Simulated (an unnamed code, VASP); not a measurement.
# MgS in VASP and in the unnamed code

POSCAR

```
MgS
1.0
    0.0000000000      2.7660497593      2.7660497593
    2.7660497593      0.0000000000      2.7660497593
    2.7660497593      2.7660497593      0.0000000000
Mg S
1 1
Direct
    0.0000000000      0.0000000000      0.0000000000
    0.2500000000      0.2500000000      0.2500000000
```

File INCAR.step1:

```
SYSTEM = MgS
PREC = Accurate
ENCUT = 520
EDIFF = 1E-5
ISMEAR = 0
SIGMA = 0.01
LREAL = .FALSE.
LASPH = .TRUE.
NELM = 80
ALGO = Normal
ISIF = 2
LWAVE = .TRUE.
LCHARG = .FALSE.
NBANDS = 11
GGA = PE
```

The input INCAR.step2:

```
SYSTEM = MgS
PREC = Accurate
ENCUT = 520
EDIFF = 1E-6
ISMEAR = 0
SIGMA = 0.01
LREAL = .FALSE.
LASPH = .TRUE.
NELM = 80
ALGO = Normal
ISIF = 2
LWAVE = .FALSE.
LCHARG = .FALSE.
GGA = PE
LHFCALC = .TRUE.
HFSCREEN = 0.2079
PRECFOCK = Normal
NBANDS = 11
ISTART = 1
```

File KPOINTS:

```
regular mesh
0
G
  6 6 6
  0 0 0
```

Input for the unnamed code:

```yaml
crystal:
  lattice:
    - [0.0, 2.7660497593, 2.7660497593]
    - [2.7660497593, 0.0, 2.7660497593]
    - [2.7660497593, 2.7660497593, 0.0]
  atoms:
    - { symbol: Mg, position: [0.0, 0.0, 0.0] }
    - { symbol: S, position: [0.25, 0.25, 0.25] }
kpoints:
  mp_grid: { grid: [6, 6, 6] }
  band_path:
    path:
      - [0.0, 0.0, 0.0]
      - [-0.5, -0.5, 0.0]
      - [-0.375, -0.375, 0.25]
      - [-0.375, 0.0, 0.375]
      - [0.0, 0.0, 0.5]
      - [-0.5, -0.25, 0.25]
    npoints: 1
hamiltonian:
  xc: hse06
scf:
  occupations: { method: fixed }
  n_extra_bands: 4
output:
  forces: true
  stress: true
  eigenvalues: true
```

Change from the starting cell: hydrostatic strain -2.3%.

Alike in both runs: task single point; functional HSE06; k mesh 6 × 6 × 6; no spin polarisation.

|  | VASP | unnamed code |
| --- | --- | --- |
| version | VASP 6.6.1 | unnamed code |
| potentials or method | VASP PAW PBE potentials, release 64 (Mg, S) | plane waves, PAW |
| plane-wave cutoff (eV) | 520 | 420 |
| occupations | gaussian, width 0.01 eV | fixed |
| valence electrons in the cell | 8 | 16 |

|  | VASP | unnamed code | unnamed code less VASP |
| --- | --- | --- | --- |
| gap on the k mesh at the Fermi level (eV) | 4.80 | 4.81 | +0.007 |
| pressure (GPa) | 4.6 | 4.8 | +0.17 |

VASP's potentials hold 8 valence electrons a cell and the unnamed code's 16, so a difference there can come from the potentials and not from the codes. The unnamed code's warnings: stress exchange threshold loose, stress scf threshold loose.
